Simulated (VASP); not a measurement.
Si2Ge, 6 atoms in the cell. The structure is monoclinic, space group C2/m (No. 12). The conventional cell has a = 5.700 Å, b = 4.901 Å, c = 7.405 Å, α = 90.00°, β = 103.16°, γ = 90.00°. Within 3.4 Å of Si (site symmetry m) lie 5 Si at 2.47 to 3.34 Å and 5 Ge at 2.54 to 3.21 Å. Si (site symmetry m) has 6 Si at 2.46 to 3.37 Å and 4 Ge at 2.68 to 3.14 Å within 3.4 Å. Ge (site symmetry m) has 9 Si at 2.54 to 3.21 Å and 1 Ge at 3.22 Å within 3.4 Å. 

```yaml
Program: VASP 6.6.1
Task: single point
Functional: PBE
Potentials_or_basis: VASP PAW PBE potentials, release 64 (Si, Ge_d)
Cutoff: 520 eV
k_mesh: 6 × 6 × 4
Occupations: gaussian, width 0.1 eV
Spin: no spin polarisation
Dipole_correction: no
Further_INCAR_settings: ALGO = Normal; EDIFF = 1e-07; NBANDS = 31
```

Potentials or basis: VASP PAW PBE potentials, release 64 (Si, Ge_d).

Command:

```console
$ cat potpaw_PBE.64/Si/POTCAR potpaw_PBE.64/Ge_d/POTCAR > POTCAR
$ mpirun -np 1 vasp_std > vasp.out
```

Hardware: 1 thread of Intel(R) Xeon(R) 6975P-C (Granite Rapids), with other jobs on the host.

Q: Estimate the wall time of this run.

A: It took 2.4 min on 1 thread of Intel(R) Xeon(R) 6975P-C (Granite Rapids) (shared host), peak memory 0.27 GiB. Counts: scf iterations 14, k points 47.
